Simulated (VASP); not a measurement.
CaF2:

```
Ca F
1.0
     0.00000    2.73100    2.73100
     2.73100    0.00000    2.73100
     2.73100    2.73100    0.00000
Ca F
1 2
Direct
  0.00000 0.00000 0.00000
  0.75000 0.75000 0.75000
  0.25000 0.25000 0.25000
```

```yaml
Program: VASP 6.6.1
Task: relaxation of cell and atoms
Functional: BLYP
Potentials_or_basis: VASP PAW PBE potentials, release 64 (Ca_sv, F)
Cutoff: 600 eV
k_mesh: 8 × 8 × 8
Occupations: fermi-dirac, width 0.05 eV
Spin: no spin polarisation
```

At the start: pressure 4.2 GPa; volume 13.58 Å³/atom.

Q: Where does the relaxation end?

A: Over 3 steps the energy falls by 8.9 meV/atom and the volume is 14.28 Å³/atom (+5.1 %); space group Fm-3m (No. 225, to 0.1 Å) before and after.

The path:
```
step  energy change (eV)  largest force (eV/Å)  pressure (GPa)  volume (Å³)
   1              0.0000                0.0000            4.25        40.74
   2             -0.0268                0.0000           -0.12        42.90
   3             -0.0268                0.0000            0.00        42.83
```

Final structure:
```yaml
crystal:
  lattice:
    - [0.00000, 2.77703, 2.77703]
    - [2.77703, 0.00000, 2.77703]
    - [2.77703, 2.77703, 0.00000]
  atoms:
    - { symbol: Ca, position: [0.00000, 0.00000, 0.00000] }
    - { symbol: F, position: [0.75000, 0.75000, 0.75000] }
    - { symbol: F, position: [0.25000, 0.25000, 0.25000] }
```

Caveat: the PAW data sets were made with another functional, which shifts forces and pressure a little.

The BLYP cell relaxation behind this (3 atoms in its input) took 1.7 min of wall time on one MPI rank of Intel Xeon 8259CL. Command: `mpirun -np 1 vasp_std > vasp.out`. The host was shared with other jobs.
